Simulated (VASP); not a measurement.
# B (P6_3/mmc) in VASP: relaxation of cell and atoms with PBE

Aim: the relaxation of cell and atoms of B with PBE.

Program: VASP 6.6.1. These are calculated values, not measurements. Logs are shortened: lines on timing, memory, paths and dates and some standing lists are left out, and cuts for length are marked.

### 1 The cell of the first run

It takes space group P6_3/mmc (No. 194, hexagonal). Conventional cell: a = 2.101 Å, b = 2.101 Å, c = 6.861 Å, α = 90.00°, β = 90.00°, γ = 120.00°. Within 2.8 Å of B (site symmetry -3m) lie 12 B at 2.10 Å. Within 2.8 Å of B (site symmetry -6m2) lie 12 B at 2.10 Å.

This isn't the form of B at room conditions, which is rhombohedral.

### 2 Relaxation of cell and atoms, PBE

INCAR

```
PREC = Accurate
ENCUT = 1230
EDIFF = 1E-7
ISMEAR = -1
SIGMA = 0.1
LREAL = False
LASPH = True
NELM = 120
ALGO = Normal
ISIF = 3
LWAVE = False
LCHARG = False
GGA = PE
IBRION = 2
NSW = 80
EDIFFG = -0.01
GGA_COMPAT = False
NELMIN = 4
```

KPOINTS

```
Automatic mesh
0
Gamma
  17 17 5
```

POSCAR

```
B
1.0
    2.1005919712      0.0000000000      0.0000000000
   -1.0502959856      1.8191660100      0.0000000000
    0.0000000000      0.0000000000      6.8605333778
B
4
Direct
    0.0000000000      0.0000000000      0.0000000000
    0.0000000000      0.0000000000      0.5000000000
    0.3333333333      0.6666666667      0.2500000000
    0.6666666667      0.3333333333      0.7500000000
```

Potentials or basis: VASP PAW PBE potentials, release 64 (B_h).

Run with:

```bash
$ cat potpaw_PBE.64/B_h/POTCAR > POTCAR
$ mpirun -np 1 vasp_std > vasp.out
```

OUTCAR:

```text
PREC = Accurate
   ENCUT = 1230
   EDIFF = 1E-7
   ISMEAR = -1
   LREAL = False
   LASPH = True
   NELM = 120
   ISIF = 3
   GGA = PE
   IBRION = 2
   NSW = 80
   EDIFFG = -0.01
   NELMIN = 4

 ion  position               nearest neighbor table
   1  0.000  0.000  0.000-
   2  0.000  0.000  0.500-
   3  0.333  0.667  0.250-
   4  0.667  0.333  0.750-

  LATTYP: Found a hexagonal cell.
 ALAT       =     2.1005919712
 C/A-ratio  =     3.2659999999

  Lattice vectors:

 A1 = (   2.1005919712,   0.0000000000,   0.0000000000)
 A2 = (  -1.0502959856,   1.8191660100,   0.0000000000)
 A3 = (   0.0000000000,   0.0000000000,   6.8605333778)

Analysis of symmetry for initial positions (statically):
=====================================================================
 Subroutine PRICEL returns:
 Original cell was already a primitive cell.

 Routine SETGRP: Setting up the symmetry group for a
 hexagonal supercell.

 Subroutine GETGRP returns: Found 24 space group operations
 (whereof 12 operations were pure point group operations)
 out of a pool of 24 trial point group operations.

The static configuration has the point symmetry D_3d.
 The point group associated with its full space group is D_6h.

Analysis of symmetry for dynamics (positions and initial velocities):
=====================================================================
 Subroutine PRICEL returns:
 Original cell was already a primitive cell.

 Routine SETGRP: Setting up the symmetry group for a
 hexagonal supercell.

 Subroutine GETGRP returns: Found 24 space group operations
 (whereof 12 operations were pure point group operations)
 out of a pool of 24 trial point group operations.

The dynamic configuration has the point symmetry D_3d.
 The point group associated with its full space group is D_6h.

 Subroutine INISYM returns: Found 24 space group operations
 (whereof 12 operations are pure point group operations),
 and found     1 'primitive' translations

----------------------------------------------------------------------------------------

                                     Primitive cell

  volume of cell :      26.2163

  direct lattice vectors                    reciprocal lattice vectors
     2.100591971  0.000000000  0.000000000     0.476056280  0.274851222  0.000000000
    -1.050295986  1.819166010  0.000000000     0.000000000  0.549702443  0.000000000
     0.000000000  0.000000000  6.860533378     0.000000000  0.000000000  0.145761262

  length of vectors
     2.100591971  2.100591971  6.860533378     0.549702443  0.549702443  0.145761262

  position of ions in fractional coordinates (direct lattice)
     0.000000000  0.000000000  0.000000000
     0.000000000  0.000000000  0.500000000
     0.333333333  0.666666667  0.250000000
     0.666666667  0.333333333  0.750000000

  ion indices of the primitive-cell ions
   primitive index   ion index
                 1           1
                 2           2
                 3           3
                 4           4

----------------------------------------------------------------------------------------

 KPOINTS: Automatic mesh

Automatic generation of k-mesh.
 Grid dimensions read from file:
 generate k-points for:   17   17    5

 Generating k-lattice:

  Cartesian coordinates                     Fractional coordinates (reciprocal lattice)
     0.028003311  0.016167719  0.000000000     0.058823529  0.000000000  0.000000000
     0.000000000  0.032335438  0.000000000     0.000000000  0.058823529  0.000000000
     0.000000000  0.000000000  0.029152252     0.000000000  0.000000000  0.200000000

  Length of vectors
     0.032335438  0.032335438  0.029152252

  Shift w.r.t. Gamma in fractional coordinates (k-lattice)
     0.000000000  0.000000000  0.000000000

 Subroutine IBZKPT returns following result:
 ===========================================

 Found     99 irreducible k-points:

 Following reciprocal coordinates:
            Coordinates               Weight
  0.000000  0.000000  0.000000      1.000000
  0.058824 -0.000000  0.000000      6.000000
  0.117647 -0.000000  0.000000      6.000000
  0.176471 -0.000000  0.000000      6.000000
  0.235294 -0.000000  0.000000      6.000000
  0.294118 -0.000000  0.000000      6.000000
[... 16 lines left out ...]
  0.411765  0.117647  0.000000     12.000000
  0.176471  0.176471  0.000000      6.000000
 [... further k-points ...]
   k-points           NKPTS =     99   k-points in BZ     NKDIM =     99   number of bands    NBANDS=     10
   number of dos      NEDOS =    301   number of ions     NIONS =      4
   total plane-waves  NPLWV =  46080
   dimension x,y,z NGX =    24 NGY =   24 NGZ =   80
   dimension x,y,z NGXF=    48 NGYF=   48 NGZF=  160
   ions per type =               4
   NGX,Y,Z   is equivalent  to a cutoff of  18.99, 18.99, 19.39 a.u.
   NGXF,Y,Z  is equivalent  to a cutoff of  37.99, 37.99, 38.77 a.u.
 SYSTEM =  unknown system
   PREC   = accura    normal or accurate (medium, high low for compatibility)
   ISTART =      0    job   : 0-new  1-cont  2-samecut
   ICHARG =      2    charge: 1-file 2-atom 10-const
   ISPIN  =      1    spin polarized calculation?
   LNONCOLLINEAR =      F non collinear calculations
   LSORBIT =      F    spin-orbit coupling
   LASPH  =      T    aspherical Exc in radial PAW
   ENCUT  = 1230.0 eV  90.40 Ry    9.51 a.u.   6.01  6.01 19.62*2*pi/ulx,y,z
   NELM   =    120;   NELMIN=  4; NELMDL= -5     # of ELM steps
   EDIFF  = 0.1E-06   stopping-criterion for ELM
   LREAL  =      F    real-space projection
   EDIFFG = -.1E-01   stopping-criterion for IOM
   NSW    =     80    number of steps for IOM
   IBRION =      2    ionic relax: 0-MD 1-quasi-New 2-CG
   NFREE  =      1    steps in history (QN), initial steepest desc. (CG)
   ISIF   =      3    stress and relaxation
   ISYM   =      2    0-nonsym 1-usesym 2-fastsym
   POTIM  = 0.5000    time-step for ionic-motion
   TEBEG  =    0.0;   TEEND  =   0.0 temperature during run
   PSTRESS=    0.0 pullay stress
   NELECT =      12.0000    total number of electrons
   NUPDOWN=      -1.0000    fix difference up-down
   EMIN   =  10.00;   EMAX   =-10.00  energy-range for DOS
   EFERMI =   0.00;   METHOD = LEGACY
   ISMEAR =    -1;   SIGMA  =   0.10  broadening in eV -4-tet -1-fermi 0-gaus
   EFERMI_NEDOS =   21; number of points for ismear=-14 and -15
   IALGO  =     38    algorithm
   IMIX   =      4    mixing-type and parameters
     AMIX     =   0.40;   BMIX     =  1.00
     AMIX_MAG =   1.60;   BMIX_MAG =  1.00
  volume/ion in A,a.u.               =       6.55        44.23
  Fermi-wavevector in a.u.,A,eV,Ry     =   1.261667  2.384204 21.657789  1.591803
  Thomas-Fermi vector in A             =   2.395114
   LORBIT       =      0    0 simple, 1 ext, 2 COOP (PROOUT), +10 PAW based schemes
   GGA     = PE    functional components
   LHFCALC =     F    Hartree Fock is set to
   AEXX    =    0.0000 exact exchange contribution
   IVDW    =     0    specifies the selected vdW correction
   LEPSILON=     F    determine dielectric tensor
   LRPA    =     F    only Hartree local field effects (RPA)
 conjugate gradient relaxation of ions
 non-spin polarized calculation
  energy-cutoff  :     1230.00
  volume of cell :       26.22
 maximum number of plane-waves:      2602
   NGX = 13   NGY = 13   NGZ = 39

--------------------------------------- Ionic step        1  -------------------------------------------

 number of electron      12.0000000 magnetization

 Free energy of the ion-electron system (eV)
  ---------------------------------------------------
  ext. energy  EPLUGINS =         0.00000000
  ---------------------------------------------------
  free energy    TOTEN  =       -20.88828445 eV

  energy without entropy =      -20.85913221  energy(sigma->0) =      -20.87370833

------------------------ aborting loop because EDIFF is reached ----------------------------------------

  FORCE on cell =-STRESS in cart. coord.  units (eV):
  Direction    XX          YY          ZZ          XY          YZ          ZX
  --------------------------------------------------------------------------------------
  -------------------------------------------------------------------------------------
  Total       -3.9853392     -3.9853392     -2.4987791     -0.0000000      0.0000000      0.0000000
  in kB     -243.5588753   -243.5588753   -152.7096699     -0.0000000      0.0000000      0.0000000
  external PRESSURE =    -213.2758068 kB  Pullay stress =       0.0000000 kB
[... 95 lines left out ...]
  FREE ENERGIE OF THE ION-ELECTRON SYSTEM (eV)
  ---------------------------------------------------
  free  energy   TOTEN  =       -21.0803870313 eV

  energy  without entropy=      -21.0524147627  energy(sigma->0) =      -21.06640090

 E-fermi :  10.8566     XC(G=0): -12.2124

 val. band max:       10.8447950453   @ k =   0.2353   0.0588   0.0000
 cond. band min:      10.8604853368   @ k =   0.3529   0.2353   0.0000
 fundamental gap:      0.0156902914
 Fermi energy:        10.8566370811

 k-point     1 :       0.0000    0.0000    0.0000
  band No.  band energies     occupation
      1      -8.0447      2.00000
      2      -7.3230      2.00000
      3      -7.3226      2.00000
      4      -6.2500      2.00000
      5      -0.3590      2.00000
      6       2.3730      2.00000
      7       2.3752      2.00000
      8       5.7868      2.00000
      9      15.8447      0.00000
     10      21.5223      0.00000
[... 287 lines left out ...]
 k-point    24 :       0.1765    0.1765    0.0000
  band No.  band energies     occupation
      1      -3.4056      2.00000
      2      -2.8532      2.00000
      3      -2.8531      2.00000
      4      -2.1434      2.00000
      5       6.4169      2.00000
      6       8.8019      2.00000
      7       8.8047      2.00000
      8      12.2481      0.00000
      9      19.5660      0.00000
     10      23.1360      0.00000

 [... further k-points ...]

[... ionic steps 4 to 29 ...]

--------------------------------------- Ionic step       30  -------------------------------------------

 number of electron      12.0000002 magnetization

------------------------ aborting loop because EDIFF is reached ----------------------------------------

  FORCE on cell =-STRESS in cart. coord.  units (eV):
  Direction    XX          YY          ZZ          XY          YZ          ZX
  --------------------------------------------------------------------------------------
  -------------------------------------------------------------------------------------
  Total       -0.0797759     -0.0797759      0.0886992      0.0000000      0.0000000      0.0000000
  in kB       -3.9986124     -3.9986124      4.4458754      0.0000000      0.0000000      0.0000000
  external PRESSURE =      -1.1837831 kB  Pullay stress =       0.0000000 kB
[... 61 lines left out ...]
  energy  without entropy=      -23.5997734271  energy(sigma->0) =      -23.61688080

--------------------------------------- Ionic step       32  -------------------------------------------

 number of electron      12.0000002 magnetization

 Free energy of the ion-electron system (eV)
  ---------------------------------------------------
  ext. energy  EPLUGINS =         0.00000000
  ---------------------------------------------------
  free energy    TOTEN  =       -23.63420065 eV

  energy without entropy =      -23.60029086  energy(sigma->0) =      -23.61724575

 E-fermi :   8.1801     XC(G=0): -11.1230

 val. band max:        8.1760221967   @ k =   0.1765   0.1765   0.4000
 cond. band min:       8.1996969942   @ k =   0.2353   0.1765   0.2000
 fundamental gap:      0.0236747975
 Fermi energy:         8.1800884065

 k-point     1 :       0.0000    0.0000    0.0000
  band No.  band energies     occupation
      1      -9.1530      2.00000
      2      -8.7536      2.00000
      3      -8.7532      2.00000
      4      -8.2543      2.00000
      5      -1.0819      2.00000
      6       0.5999      2.00000
      7       0.6054      2.00000
      8       2.7963      2.00000
      9      11.8905      0.00000
     10      15.9841      0.00000
[... 287 lines left out ...]
 k-point    24 :       0.1765    0.1765    0.0000
  band No.  band energies     occupation
      1      -4.8455      2.00000
      2      -4.5524      2.00000
      3      -4.5516      2.00000
      4      -4.2147      2.00000
      5       5.0347      2.00000
      6       6.5432      2.00000
      7       6.5504      2.00000
      8       8.6760      0.01394
      9      15.9438      0.00000
     10      19.1367      0.00000

 [... further k-points ...]

------------------------ aborting loop because EDIFF is reached ----------------------------------------

  FORCE on cell =-STRESS in cart. coord.  units (eV):
  Direction    XX          YY          ZZ          XY          YZ          ZX
  --------------------------------------------------------------------------------------
  -------------------------------------------------------------------------------------
  Total        0.0333906      0.0333906      0.0176672      0.0000000      0.0000000      0.0000000
  in kB        1.6717823      1.6717823      0.8845527      0.0000000      0.0000000      0.0000000
  external PRESSURE =       1.4093724 kB  Pullay stress =       0.0000000 kB
[... 19 lines left out ...]
  FREE ENERGIE OF THE ION-ELECTRON SYSTEM (eV)
  ---------------------------------------------------
  free  energy   TOTEN  =       -23.6342006471 eV

  energy  without entropy=      -23.6002908627  energy(sigma->0) =      -23.61724575

 reached required accuracy - stopping structural energy minimisation
```

It took 15 min on 1 thread of Intel Xeon Platinum 8259CL at 2.50GHz (Skylake/Cascade Lake), shared host; peak memory 0.26 GiB.

What came out:

- Free energy: -23.6342 eV
- Relaxed volume: 8.00 Å³/atom
- Relaxed cell: a = 1.714 Å, b = 1.714 Å, c = 12.582 Å, α = 90.00°, β = 90.00°, γ = 120.00°
- Space group after relaxing (to 0.1 Å): P6_3/mmc (No. 194)
- Energy gained by relaxing: 686.5 meV/atom
- Ionic steps: 32
- Pressure after relaxing: 0.1 GPa
- Band gap on the k mesh: zero (bands 6 and 7 overlap by 10.44 eV)

Step by step:
| step | energy change (eV) | largest force (eV/Å) | pressure (GPa) | volume (Å³) |
| --- | --- | --- | --- | --- |
| 1 | 0.0000 | 0.0000 | -21.33 | 26.22 |
| 2 | -0.1777 | 0.0000 | 8.72 | 23.04 |
| 3 | -0.1921 | 0.0000 | 1.18 | 23.66 |
| 4 | -0.2210 | 0.0000 | 1.76 | 23.64 |
| 5 | -0.3462 | 0.0000 | 3.85 | 23.54 |
| 6 | -0.6424 | 0.0000 | 14.66 | 23.16 |
| 7 | -0.5412 | 0.0000 | 64.42 | 21.82 |
| 8 | -0.7435 | 0.0000 | 45.36 | 22.30 |
| 9 | -0.7774 | 0.0000 | 36.16 | 22.53 |
| 10 | -0.7613 | 0.0000 | 42.64 | 22.36 |
| 11 | -0.7632 | 0.0000 | 42.80 | 22.37 |
| 12 | -0.7683 | 0.0000 | 43.27 | 22.39 |
| 13 | -0.7773 | 0.0000 | 44.19 | 22.42 |
| 14 | -0.7938 | 0.0000 | 46.12 | 22.49 |
| 15 | -0.8149 | 0.0000 | 49.50 | 22.60 |
| 16 | -0.9392 | 0.0000 | 56.46 | 22.74 |
| 17 | -1.0106 | 0.0000 | 88.21 | 22.78 |
| 18 | -1.1169 | 0.0000 | 74.07 | 22.80 |
| 19 | -1.0909 | 0.0000 | 80.32 | 22.80 |
| 20 | -1.1456 | 0.0000 | 83.23 | 23.06 |
| 21 | -1.1510 | 0.0000 | 85.30 | 23.23 |
| 22 | -1.2581 | 0.0000 | 81.21 | 23.47 |
| 23 | -1.5522 | 0.0000 | 69.66 | 24.19 |
| 24 | -2.0270 | 0.0000 | 49.60 | 25.67 |
| 25 | -2.5903 | 0.0000 | 19.51 | 28.78 |
| 26 | -2.5790 | 0.0000 | -16.05 | 35.66 |
| 27 | -2.7435 | 0.0000 | -2.16 | 32.24 |
| 28 | -2.7450 | 0.0000 | -0.50 | 31.91 |
| 29 | -2.7452 | 0.0000 | -0.40 | 31.93 |
| 30 | -2.7458 | 0.0000 | -0.12 | 31.96 |
| 31 | -2.7457 | 0.0000 | 0.46 | 32.04 |
| 32 | -2.7459 | 0.0000 | 0.14 | 32.00 |

Final structure:
```cif
data_structure
_symmetry_space_group_name_H-M 'P 1'
_symmetry_Int_Tables_number 1
_cell_length_a 1.7137
_cell_length_b 1.7137
_cell_length_c 12.5820
_cell_angle_alpha 90.000
_cell_angle_beta 90.000
_cell_angle_gamma 120.000
_cell_volume 32.00
loop_
_atom_site_label
_atom_site_type_symbol
_atom_site_fract_x
_atom_site_fract_y
_atom_site_fract_z
_atom_site_occupancy
B1 B 0.00000 0.00000 0.00000 1
B2 B 0.00000 0.00000 0.50000 1
B3 B 0.33333 0.66667 0.25000 1
B4 B 0.66667 0.33333 0.75000 1
```

Caveat: the volume moved by over 15 % at a fixed basis, so the end points are rough; this functional lacks dispersion, which binds layers or chains, so the pressure and a relaxed spacing across them are unreliable.

The gap in the log of VASP goes by the Fermi energy; the results here count the filled bands.